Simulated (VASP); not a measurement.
Here is a VASP 6.6.1 calculation.

Contents of POSCAR:

```
SnO2
1.0
    4.8003492553      0.0000000000      0.0000000000
    0.0000000000      4.8003492553      0.0000000000
    0.0000000000      0.0000000000      3.2284324403
Sn O
2 4
Direct
    0.5000000000      0.5000000000      0.5000000000
    0.0000000000      0.0000000000      0.0000000000
    0.8071000000      0.1929000000      0.5000000000
    0.6929000000      0.6929000000      0.0000000000
    0.1929000000      0.8071000000      0.5000000000
    0.3071000000      0.3071000000      0.0000000000
```

INCAR.step1

```
SYSTEM = SnO2
PREC = Accurate
ENCUT = 520
ISMEAR = -1
SIGMA = 0.05
LREAL = .FALSE.
LASPH = .TRUE.
NELM = 60
NBANDS = 35
GGA = PE
ALGO = Normal
EDIFF = 1E-4
LWAVE = .TRUE.
LCHARG = .FALSE.
```

The input INCAR.step2:

```
SYSTEM = SnO2
PREC = Accurate
ENCUT = 520
EDIFF = 1E-6
ISMEAR = -1
SIGMA = 0.05
LREAL = .FALSE.
LASPH = .TRUE.
NELM = 60
ALGO = Normal
ISIF = 2
LWAVE = .FALSE.
LCHARG = .FALSE.
METAGGA = R2SCAN
LMIXTAU = .TRUE.
NBANDS = 35
ISTART = 1
```

Contents of KPOINTS:

```
regular mesh
0
G
  6 6 8
  0 0 0
```

Potentials or basis: VASP PAW PBE potentials, release 64 (Sn_d, O).

The run is started by

```bash
$ cat potpaw_PBE.64/Sn_d/POTCAR potpaw_PBE.64/O/POTCAR > POTCAR
$ cp INCAR.step1 INCAR
$ mpirun -np 1 vasp_std > vasp.out
$ cp INCAR.step2 INCAR
$ mpirun -np 1 vasp_std > vasp.out
```

What does it give for the pressure?

-4.0 GPa.

Estimate the largest force.

0.113 eV/Å.

What does it give for the band gap on the k mesh?

1.51 eV.

Forces in eV/Å, atoms in the order of the input:
```
Sn   0.000  0.000  0.000
Sn   0.000  0.000  0.000
O   -0.080  0.080  0.000
O    0.080  0.080  0.000
O    0.080 -0.080  0.000
O   -0.080 -0.080  0.000
```

Caveat: the cell stands under tension; the PAW data sets were made with another functional, which shifts forces and pressure a little; spin-orbit coupling is left out, which moves the levels of the heavy elements. r2SCAN opens gaps a little over a GGA but as a rule still falls short of measured ones.

The r2SCAN single point behind this (6 atoms in its input) needed 2.3 min (wall time) on one MPI rank of Intel Xeon 6975P-C (Granite Rapids). The host was shared with other jobs.
